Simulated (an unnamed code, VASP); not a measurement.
# Two plane-wave programs on GaN

```
CELL_PARAMETERS angstrom
4.50700 0.00000 0.00000
0.00000 2.25350 -2.25350
0.00000 8.88182 8.88182
ATOMIC_POSITIONS crystal
Ga 0.00000 0.00000 0.69772
Ga 0.50000 0.50000 0.06342
Ga 0.00000 0.00000 0.19028
Ga 0.50000 0.50000 0.31714
Ga 0.00000 0.00000 0.44400
Ga 0.50000 0.50000 0.57086
N 0.75000 0.00000 0.31714
N 0.25000 0.50000 0.44400
N 0.75000 0.00000 0.57086
N 0.25000 0.50000 0.69772
N 0.75000 0.00000 0.06342
N 0.25000 0.50000 0.19028
```

Alike in both runs: task single point; functional r2SCAN; k mesh 6 × 8 × 3; occupations gaussian, width 0.05 eV; no spin polarisation.

|  | VASP | unnamed code |
| --- | --- | --- |
| version | VASP 6.6.1 | unnamed code |
| potentials or method | VASP PAW PBE potentials, release 64 (Ga_d, N), cutoff 520 eV | scalar-relativistic, plane waves, PAW |
| valence electrons in the cell | 108 | 108 |

|  | VASP | unnamed code | unnamed code less VASP |
| --- | --- | --- | --- |
| gap on the k mesh at the Fermi level (eV) | 0.90 | 0.91 | +0.015 |
| least direct gap on the mesh (eV) | 0.93 | 0.95 | +0.019 |
| pressure (GPa) | -3.8 | -4.5 | -0.71 |
| traceless stress, the component that is largest in VASP (GPa) | -1.81 | -1.74 | +0.070 |
| rms of the force components (eV/Å) | 0.853 | 0.862 | +0.0095 |

VASP's potentials were made for PBE, not for r2SCAN. Atom by atom the forces differ by 0.020 eV/Å (rms over components). The functional is the same, so the differences come from potentials, cutoffs and numerics.

Cost of the runs:

- unnamed code: 23 s of wall time on 2 threads of an Intel Xeon 6975P-C (Granite Rapids), started by `dft run input.yaml --threads 2 --pin off --max-ram 5120MiB --backend cpu --events-out ev --progress --plain --runs-dir out`.

Each time is that of a single run on a host shared with other jobs, which can slow it. A run may also have computed things that aren't shown. The unnamed code was a development build.
